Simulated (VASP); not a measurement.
A run of VASP 6.6.1:

INCAR

```
ALGO     = Normal         # electronic algorithm
EDIFF    = 1E-6           # SCF threshold, eV
ENCUT    = 500            # plane-wave cutoff, eV
GGA      = CA             # functional
GGA_COMPAT= F            
ISIF     = 2              # what is computed and relaxed
ISMEAR   = 0              # smearing method
LASPH    = T              # aspherical terms in the spheres
LCHARG   = F              # write CHGCAR
LREAL    = F              # projectors in reciprocal space
LWAVE    = F              # write WAVECAR
NBANDS   = 14             # bands
NELM     = 120            # most SCF steps
PREC     = Accurate       # precision mode
SIGMA    = 0.01           # smearing width, eV
```

File KPOINTS:

```
k-points
0
Gamma
  8 8 8
```

POSCAR

```
NaCl
1.0
    0.0000000000      2.7321936073      2.7321936073
    2.7321936073      0.0000000000      2.7321936073
    2.7321936073      2.7321936073      0.0000000000
Na Cl
1 1
Direct
   -0.0018300314     -0.0018300314     -0.0018300314
    0.5000000000      0.5000000000      0.5000000000
```

Potentials or basis: VASP PAW LDA potentials, release 64 (Na_pv, Cl).

Command:

```console
$ cat potpaw_LDA.64/Na_pv/POTCAR potpaw_LDA.64/Cl/POTCAR > POTCAR
$ mpirun -np 1 vasp_std > vasp.out
```

Hardware: 1 thread of Intel Xeon 8481C, on a shared host.

Question: Estimate the wall time of this run.

Answer: It took 19 s on 1 thread of Intel Xeon 8481C, with other jobs on the host, peak memory 0.15 GiB. Counts: scf iterations 11, k points 65.
